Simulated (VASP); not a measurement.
# Si23GeO48 in VASP: a series of runs

Si23GeO48 is run at these levels: PBEsol; tasks: single point.

Program: VASP 6.6.1. These are calculated values, not measurements. Logs are shortened: lines on timing, memory, paths and dates and some standing lists are left out, and cuts for length are marked.

## 1. The cell of the first run

The typed cell holds 72 atoms: a = 8.409 Å, b = 8.409 Å, c = 8.062 Å, α = 90.00°, β = 90.00°, γ = 90.00°.

## 2. Single point, PBEsol

Input file INCAR:

```
PREC = Accurate ; ENCUT = 600
EDIFF = 1E-6 ; ISMEAR = -1
SIGMA = 0.05 ; LREAL = Auto
LASPH = T ; NELM = 120
ALGO = Normal ; ISIF = 2
LWAVE = F ; LCHARG = T
GGA = PS ; LELF = T
LVHAR = T ; NBANDS = 239
ISYM = 0 ; GGA_COMPAT = F
```

Input file KPOINTS:

```
Automatic mesh
0
Gamma
  1 1 1
  0.25 0.25 0.25
```

Input file POSCAR:

```
Si23GeO48
1.0
    8.4089605898      0.0000000000      0.0000000000
    0.0000000000      8.4089383509      0.0000000000
    0.0000000000      0.0000000000      8.0616587032
Si Ge O
23 1 48
Direct
    0.0000370000      0.0002350000      0.9997420000
    0.0000350000      0.0002350000      0.3333710000
    0.0000330000      0.0002360000      0.6669990000
    0.0000350000      0.5002340000      0.9996510000
    0.0000350000      0.5002340000      0.3333710000
    0.0000340000      0.5002330000      0.6670900000
    0.5000290000      0.0002290000      0.9973850000
    0.5000410000      0.0002400000      0.6693570000
    0.5000350000      0.5002360000      0.9997430000
    0.5000340000      0.5002350000      0.3333710000
    0.5000350000      0.5002340000      0.6669990000
    0.2488420000      0.2514250000      0.1656470000
    0.2488450000      0.2514270000      0.5010940000
    0.2491980000      0.2510720000      0.8333700000
    0.2481570000      0.7483580000      0.1658660000
    0.2481570000      0.7483580000      0.5008770000
    0.2501990000      0.7504000000      0.8333680000
    0.7519110000      0.2521110000      0.1658650000
    0.7519110000      0.2521120000      0.5008750000
    0.7498700000      0.2500700000      0.8333730000
    0.7512250000      0.7490420000      0.1656470000
    0.7512280000      0.7490450000      0.5010940000
    0.7508730000      0.7493970000      0.8333710000
    0.5000340000      0.0002330000      0.3333700000
    0.1516080000      0.1544800000      0.9991920000
    0.1542040000      0.1528660000      0.3333660000
    0.1516220000      0.1544740000      0.6675310000
    0.1525680000      0.6527670000      0.9995170000
    0.1511790000      0.6513790000      0.3333640000
    0.1525680000      0.6527660000      0.6672020000
    0.6539190000      0.1541170000      0.9999250000
    0.6582690000      0.1584670000      0.3333550000
    0.6539170000      0.1541150000      0.6668210000
    0.6542810000      0.6518060000      0.9991920000
    0.6526670000      0.6544030000      0.3333660000
    0.6542760000      0.6518200000      0.6675320000
    0.3457940000      0.3486500000      0.9992090000
    0.3474030000      0.3460660000      0.3333750000
    0.3457880000      0.3486640000      0.6675490000
    0.3461520000      0.8463540000      0.9999200000
    0.3418000000      0.8420020000      0.3333860000
    0.3461500000      0.8463530000      0.6668160000
    0.8475010000      0.3477020000      0.9995400000
    0.8488890000      0.3490910000      0.3333780000
    0.8475010000      0.3477020000      0.6672240000
    0.8484480000      0.8459960000      0.9992100000
    0.8458650000      0.8476040000      0.3333760000
    0.8484620000      0.8459900000      0.6675500000
    0.0968350000      0.4034390000      0.1664410000
    0.0968290000      0.4034330000      0.5003000000
    0.0965840000      0.4036830000      0.8333710000
    0.0963370000      0.9029470000      0.1665000000
    0.0963260000      0.9029510000      0.5002410000
    0.0974110000      0.9037170000      0.8333730000
    0.5973170000      0.4039420000      0.1665000000
    0.5973210000      0.4039310000      0.5002420000
    0.5965510000      0.4028570000      0.8333680000
    0.5997730000      0.9004580000      0.1578330000
    0.5998110000      0.9004950000      0.5089080000
    0.5971010000      0.9031670000      0.8333710000
    0.4002590000      0.0999750000      0.1578330000
    0.4002970000      0.1000130000      0.5089080000
    0.4029680000      0.0973020000      0.8333710000
    0.4027480000      0.5965370000      0.1665000000
    0.4027520000      0.5965280000      0.5002410000
    0.4035180000      0.5976120000      0.8333730000
    0.9037440000      0.0975190000      0.1665000000
    0.9037330000      0.0975230000      0.5002410000
    0.9026590000      0.0967530000      0.8333680000
    0.9032400000      0.5970360000      0.1664410000
    0.9032340000      0.5970300000      0.5003010000
    0.9034850000      0.5967860000      0.8333710000
```

Potentials or basis: VASP PAW PBE potentials, release 64 (Si, Ge_d, O).

The run is started by

```console
$ cat potpaw_PBE.64/Si/POTCAR potpaw_PBE.64/Ge_d/POTCAR potpaw_PBE.64/O/POTCAR > POTCAR
$ mpirun -np 1 vasp_std > vasp.out
```

OUTCAR:

```text
PREC = Accurate
   ENCUT = 600
   EDIFF = 1E-6
   ISMEAR = -1
   LREAL = Auto
   LASPH = T
   NELM = 120
   ISIF = 2
   GGA = PS
   ISYM = 0

 ion  position               nearest neighbor table
   1  0.000  0.000  1.000-  54 1.77  69 1.77  67 1.77  52 1.77  25 1.82  46 1.82   3 2.68   2 2.69

   2  0.000  0.000  0.333-  53 1.77  67 1.77  68 1.77  52 1.77  26 1.82  47 1.82   3 2.69   1 2.69

   3  0.000  0.000  0.667-  69 1.77  54 1.77  53 1.77  68 1.77  48 1.82  27 1.82   1 2.68   2 2.69
[... 89 lines left out ...]
  71  0.903  0.597  0.500-   6 1.77   5 1.77  22 1.81
  72  0.903  0.597  0.833-   4 1.77   6 1.77  23 1.81

IMPORTANT INFORMATION: All symmetrisations will be switched off!
NOSYMM: (Re-)initialisation of all symmetry stuff for point group C_1.

----------------------------------------------------------------------------------------

                                     Primitive cell

  volume of cell :     570.0434

  direct lattice vectors                    reciprocal lattice vectors
     8.408960590  0.000000000  0.000000000     0.118920762  0.000000000  0.000000000
     0.000000000  8.408938351  0.000000000     0.000000000  0.118921076  0.000000000
     0.000000000  0.000000000  8.061658703     0.000000000  0.000000000  0.124043951

  length of vectors
     8.408960590  8.408938351  8.061658703     0.118920762  0.118921076  0.124043951

  position of ions in fractional coordinates (direct lattice)
     0.000037000  0.000235000  0.999742000
     0.000035000  0.000235000  0.333371000
     0.000033000  0.000236000  0.666999000
     0.000035000  0.500234000  0.999651000
     0.000035000  0.500234000  0.333371000
     0.000034000  0.500233000  0.667090000
[... 64 lines left out ...]
     0.903234000  0.597030000  0.500301000
     0.903485000  0.596786000  0.833371000

  ion indices of the primitive-cell ions
   primitive index   ion index
                 1           1
                 2           2
                 3           3
                 4           4
                 5           5
                 6           6
[... 64 lines left out ...]
                71          71
                72          72

----------------------------------------------------------------------------------------

 KPOINTS: Automatic mesh

Automatic generation of k-mesh.
 Grid dimensions read from file:
 generate k-points for:    1    1    1
[... 44 lines left out ...]
   LREAL  =      T    real-space projection
   EDIFFG = 0.1E-04   stopping-criterion for IOM
   NSW    =      0    number of steps for IOM
   IBRION =     -1    ionic relax: 0-MD 1-quasi-New 2-CG
   NFREE  =      0    steps in history (QN), initial steepest desc. (CG)
   ISIF   =      2    stress and relaxation
   ISYM   =      0    0-nonsym 1-usesym 2-fastsym
   POTIM  = 0.5000    time-step for ionic-motion
   TEBEG  =    0.0;   TEEND  =   0.0 temperature during run
   PSTRESS=    0.0 pullay stress
   NELECT =     394.0000    total number of electrons
   NUPDOWN=      -1.0000    fix difference up-down
   EMIN   =  10.00;   EMAX   =-10.00  energy-range for DOS
   EFERMI =   0.00;   METHOD = LEGACY
   ISMEAR =    -1;   SIGMA  =   0.05  broadening in eV -4-tet -1-fermi 0-gaus
   EFERMI_NEDOS =   21; number of points for ismear=-14 and -15
   IALGO  =     38    algorithm
   IMIX   =      4    mixing-type and parameters
     AMIX     =   0.40;   BMIX     =  1.00
     AMIX_MAG =   1.60;   BMIX_MAG =  1.00
  volume/ion in A,a.u.               =       7.92        53.43
  Fermi-wavevector in a.u.,A,eV,Ry     =   1.447452  2.735288 28.505815  2.095118
  Thomas-Fermi vector in A             =   2.565406
   LORBIT       =      0    0 simple, 1 ext, 2 COOP (PROOUT), +10 PAW based schemes
   GGA     = PS    functional components
   LHFCALC =     F    Hartree Fock is set to
   AEXX    =    0.0000 exact exchange contribution
   IVDW    =     0    specifies the selected vdW correction
   LEPSILON=     F    determine dielectric tensor
   LRPA    =     F    only Hartree local field effects (RPA)
 non-spin polarized calculation
  energy-cutoff  :      600.00
  volume of cell :      570.04
 maximum number of plane-waves:     19013
 NGX is ok and might be reduce to    70

 number of electron     393.9999995 magnetization

 Free energy of the ion-electron system (eV)
  ---------------------------------------------------
  ext. energy  EPLUGINS =         0.00000000
  ---------------------------------------------------
  free energy    TOTEN  =      -583.80299219 eV

  energy without entropy =     -583.80299219  energy(sigma->0) =     -583.80299219

 E-fermi :   8.8808     XC(G=0): -12.4667

 val. band max:        7.6211623417   @ k =  -0.2500  -0.2500   0.2500
 cond. band min:      13.1978267294   @ k =   0.2500  -0.2500   0.2500
 fundamental gap:      5.5766643876
 Fermi energy:         8.8808344469

 k-point     1 :       0.2500    0.2500    0.2500
  band No.  band energies     occupation
      1     -16.6380      2.00000
      2     -16.6345      2.00000
      3     -16.3377      2.00000
      4     -16.3096      2.00000
      5     -16.2838      2.00000
      6     -14.2417      2.00000
[... 837 lines left out ...]
    208      15.7003      0.00000
    209      15.7823      0.00000
 [bands above 209 left out]

------------------------ aborting loop because EDIFF is reached ----------------------------------------

  FORCE on cell =-STRESS in cart. coord.  units (eV):
  Direction    XX          YY          ZZ          XY          YZ          ZX
  --------------------------------------------------------------------------------------
  -------------------------------------------------------------------------------------
  Total        0.0401236      0.0364691      3.0148011      1.2659194     -0.0072592     -0.0040681
  in kB        0.1127722      0.1025008      8.4734711      3.5580228     -0.0204028     -0.0114340
  external PRESSURE =       2.8962480 kB  Pullay stress =       0.0000000 kB

 VOLUME and BASIS-vectors are now :
 -----------------------------------------------------------------------------
  energy-cutoff  :      600.00
  volume of cell :      570.04
      direct lattice vectors                 reciprocal lattice vectors
     8.408960590  0.000000000  0.000000000     0.118920762  0.000000000  0.000000000
     0.000000000  8.408938351  0.000000000     0.000000000  0.118921076  0.000000000
     0.000000000  0.000000000  8.061658703     0.000000000  0.000000000  0.124043951

 POSITION                                       TOTAL-FORCE (eV/Angst)
 -----------------------------------------------------------------------------------
      0.00031      0.00198      8.05958        -0.000173      0.001185      0.000414
      0.00029      0.00198      2.68752        -0.000147     -0.002339      0.007517
      0.00028      0.00198      5.37712        -0.000062     -0.002565     -0.011611
      0.00029      4.20644      8.05885         0.000331      0.000151      0.001486
      0.00029      4.20644      2.68752        -0.000325     -0.002245      0.007553
      0.00029      4.20643      5.37785        -0.000390     -0.002403     -0.013712
[... 64 lines left out ...]
      7.59526      5.02039      4.03326        -0.022385      0.023193     -0.000191
      7.59737      5.01834      6.71835        -0.025086      0.025521      0.000224
 -----------------------------------------------------------------------------------
    total drift:                               -0.007790     -0.015245     -0.014468

  FREE ENERGIE OF THE ION-ELECTRON SYSTEM (eV)
  ---------------------------------------------------
  free  energy   TOTEN  =      -583.8029921864 eV

  energy  without entropy=     -583.8029921864  energy(sigma->0) =     -583.80299219
```

It took 29 min on 1 thread of Intel Xeon 8259CL, shared host; peak memory 0.9 GiB.

What came out:

| Quantity | Value |
| --- | --- |
| Free energy | -583.8030 eV |
| Pressure | 0.3 GPa |
| Largest force | 0.055 eV/Å |
| Band gap on the k mesh | 5.58 eV |

Forces on the atoms (eV/Å):
```
Si   0.000  0.001  0.000
Si   0.000 -0.002  0.008
Si   0.000 -0.003 -0.012
Si   0.000  0.000  0.001
Si   0.000 -0.002  0.008
Si   0.000 -0.002 -0.014
Si   0.000 -0.001  0.001
Si   0.000  0.000 -0.014
Si   0.000  0.001  0.000
Si   0.000 -0.002  0.008
Si   0.000 -0.002 -0.011
Si  -0.001  0.001  0.000
Si   0.001 -0.001 -0.003
Si   0.002 -0.001  0.002
Si  -0.001 -0.001  0.001
Si   0.000  0.001  0.001
Si  -0.004 -0.005  0.002
Si   0.001  0.002  0.003
Si   0.001 -0.001  0.001
Si   0.007  0.004  0.008
Si   0.000  0.000  0.000
Si  -0.003  0.002 -0.003
Si  -0.001  0.002  0.003
Ge   0.000  0.000 -0.001
O   -0.021 -0.024  0.001
O   -0.022 -0.021  0.001
O   -0.024 -0.024  0.000
O   -0.023 -0.024 -0.001
O   -0.016 -0.016  0.001
O   -0.024 -0.023  0.004
O   -0.026 -0.026  0.003
O   -0.039 -0.038  0.007
O   -0.023 -0.023 -0.001
O   -0.023 -0.021  0.002
O   -0.022 -0.022  0.000
O   -0.024 -0.024  0.000
O    0.025  0.024 -0.001
O    0.021  0.021 -0.001
O    0.023  0.024 -0.002
O    0.024  0.024  0.003
O    0.038  0.038  0.003
O    0.026  0.026 -0.002
O    0.023  0.023 -0.004
O    0.015  0.016 -0.001
O    0.022  0.023  0.001
O    0.023  0.025 -0.001
O    0.021  0.022 -0.001
O    0.023  0.023 -0.002
O    0.023 -0.023  0.000
O    0.024 -0.024  0.000
O    0.025 -0.025  0.000
O    0.024 -0.024  0.000
O    0.025 -0.025 -0.001
O    0.027 -0.026  0.001
O    0.026 -0.025 -0.001
O    0.025 -0.024 -0.001
O    0.027 -0.026  0.001
O    0.014 -0.011  0.027
O    0.013 -0.015 -0.024
O    0.033 -0.033  0.000
O   -0.011  0.015  0.028
O   -0.014  0.012 -0.024
O   -0.034  0.033  0.000
O   -0.025  0.025 -0.001
O   -0.025  0.024  0.000
O   -0.027  0.028  0.001
O   -0.026  0.026 -0.001
O   -0.024  0.025  0.000
O   -0.027  0.028  0.001
O   -0.024  0.024 -0.001
O   -0.022  0.023  0.000
O   -0.025  0.026  0.000
```

Stress tensor (GPa, compression positive):
```
0.01 0.36 0.00
0.36 0.01 0.00
0.00 0.00 0.85
```

Levels at points of the mesh, in eV from the valence-band top:
```tsv
k point	band 194	band 195	band 196	band 197	band 198	band 199	band 200	band 201
(0.25, 0.25, 0.25)	-0.64	-0.62	-0.52	0.00	5.62	6.47	7.38	7.44
```

Caveat: the PAW data sets were made with another functional, which shifts forces and pressure a little; a shifted mesh leaves out Γ, where band edges can lie.

(Continued in part 2 of 2.)
